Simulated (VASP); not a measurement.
C, 6 atoms in the cell. The structure is cubic, space group Fd-3m (No. 227). The conventional cell has a = 3.532 Å, b = 3.532 Å, c = 3.532 Å, α = 90.00°, β = 90.00°, γ = 90.00°. Within 2.0 Å of C (site symmetry -43m) lie 4 C at 1.53 Å. 

- Program: VASP 6.6.1
- Task: single point
- Functional: LDA
- Potentials or basis: VASP PAW LDA potentials, release 64 (C)
- Cutoff: 520 eV
- k mesh: 14 × 14 × 5
- Occupations: fermi-dirac, width 0.02 eV
- Spin: no spin polarisation
- Dipole correction: no
- Further INCAR settings: ALGO = Normal; EDIFF = 1e-06; NBANDS = 21

Potentials or basis: VASP PAW LDA potentials, release 64 (C).

Launch:

```sh
$ cat potpaw_LDA.64/C/POTCAR > POTCAR
$ mpirun -np 1 vasp_std > vasp.out
```

Hardware: 1 thread of AMD EPYC 7R13 Processor (Zen 3), with other jobs on the host.

Problem. Estimate the wall time of this run.

Solution. Run time: 41 s on 1 thread of AMD EPYC 7R13 Processor (Zen 3), on a shared host, peak memory 0.13 GiB. Counts: scf iterations 11, k points 104.
